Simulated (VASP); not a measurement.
## GeN: single point with PBE

Crystal: GeN.

```xyz
8
Lattice="5.5814 0.0000 0.0000 0.0000 3.0252 0.0000 0.0000 0.0000 5.2195" Properties=species:S:1:pos:R:3 pbc="T T T"
Ge    4.1882    0.7563    3.0395
Ge    1.3932    2.2689    2.1800
Ge    1.3975    0.7563    4.7898
Ge    4.1839    2.2689    0.4297
N     2.7904    0.7563    1.3041
N     2.7911    2.2689    3.9154
N     5.5811    0.7563    1.3056
N     0.0003    2.2689    3.9139
```

The cell was generated, and may not be a known phase.

| Item | Value |
| --- | --- |
| Program | VASP 6.6.1 |
| Task | single point |
| Functional | PBE |
| Potentials or basis | VASP PAW PBE potentials, release 64 (Ge_d, N) |
| Cutoff | 600 eV |
| k mesh | 3 × 5 × 3 |
| Occupations | gaussian, width 0.2 eV |
| Spin | no spin polarisation |
| Dipole correction | no |
| Further INCAR settings | ALGO = Normal; EDIFF = 1e-06; NBANDS = 48 |

The pressure is 0.2 GPa and the largest force is 0.005 eV/Å. The band gap on the k mesh is zero (bands 38 and 39 overlap by 2.10 eV).

Forces in eV/Å, atoms in the order of the input:
```
Ge  -0.001  0.000 -0.004
Ge   0.001  0.000  0.004
Ge  -0.001  0.000  0.004
Ge   0.001  0.000 -0.004
N    0.005  0.000 -0.003
N   -0.005  0.000  0.003
N    0.005  0.000  0.003
N   -0.005  0.000 -0.003
```

Stress tensor (GPa, compression positive):
```
0.31 0.00 0.00
0.00 0.17 0.00
0.00 0.00 0.03
```

Levels at points of the mesh, in eV from the Fermi level:
```
           k point  band 34  band 35  band 36  band 37  band 38  band 39  band 40  band 41  band 42  band 43
(0.00, 0.00, 0.00)    -2.40    -2.27    -1.60    -1.45    -1.45    -0.31     2.86     3.14     3.27     3.67
```

It took 72 s on 1 thread of Intel Xeon 8481C (shared host), peak memory 0.22 GiB.

Caveat: the k points lie up to 0.42 Å⁻¹ apart, too coarse for converged energies and pressures of a metal.
